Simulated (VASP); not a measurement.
Input of a VASP 6.6.1 run:

File INCAR:

```
SYSTEM = SnAs
ALGO = Normal
EDIFF = 1E-6
ENCUT = 500
GGA = CA
GGA_COMPAT = .FALSE.
ISIF = 2
ISMEAR = 0
LASPH = .TRUE.
LCHARG = .FALSE.
LREAL = .FALSE.
LWAVE = .FALSE.
NBANDS = 16
NELM = 120
PREC = Accurate
SIGMA = 0.1
```

File KPOINTS:

```
k-points
0
G
  12 12 12
  0 0 0
```

POSCAR

```
SnAs
1.0
    0.0000000000      2.8343794573      2.8343794573
    2.8343794573      0.0000000000      2.8343794573
    2.8343794573      2.8343794573      0.0000000000
Sn As
1 1
Direct
    0.0000000000      0.0000000000      0.0000000000
    0.5000000000      0.5000000000      0.5000000000
```

Potentials or basis: VASP PAW LDA potentials, release 64 (Sn_d, As).

Run with:

```console
$ cat potpaw_LDA.64/Sn_d/POTCAR potpaw_LDA.64/As/POTCAR > POTCAR
$ mpirun -np 1 vasp_std > vasp.out
```

(1) Estimate the band gap on the k mesh.

(2) Estimate the pressure.

## Answers

(1) zero (an odd number of electrons rules out a gap without spin polarisation).

(2) 0.2 GPa.

Caveat: spin-orbit coupling is left out, which moves the levels of the heavy elements; an odd number of electrons without spin polarisation forces a metal; a magnetic or distorted state may lie lower.

The LDA single point behind this (2 atoms in its input) took 40 s of wall time on one MPI rank of Intel Xeon Platinum 8259CL (Skylake/Cascade Lake). The host was shared, so the time is rough.
